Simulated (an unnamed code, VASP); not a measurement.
Two plane-wave programs on TiO2

```
Ti O
1.0
     0.00000    2.39683    2.48695
     2.39683    0.00000    2.48695
     2.39683    2.39683    0.00000
Ti O
1 2
Direct
  0.00000 0.00000 0.00000
  0.25000 0.25000 0.25000
  0.75000 0.75000 0.75000
```

Change from the starting cell: uniaxial_z strain +3.8%.

Alike in both runs: task single point; functional HSE06; k mesh 6 × 6 × 6; no spin polarisation.

|  | VASP | unnamed code |
| --- | --- | --- |
| version | VASP 6.6.1 | unnamed code |
| potentials or method | VASP PAW PBE potentials, release 64 (Ti_sv, O) | plane waves, PAW |
| plane-wave cutoff (eV) | 520 | 420 |
| occupations | gaussian, width 0.01 eV | fixed |
| valence electrons in the cell | 24 | 24 |

```csv
,VASP,unnamed code,unnamed code less VASP
gap on the k mesh at the Fermi level (eV),2.29,2.31,+0.028
pressure (GPa),-12.2,-13.1,-0.88
"traceless stress, the component that is largest in VASP (GPa)",-13.95,-14.00,-0.051
```

The unnamed code's warnings: stress exchange threshold loose, stress scf threshold loose.
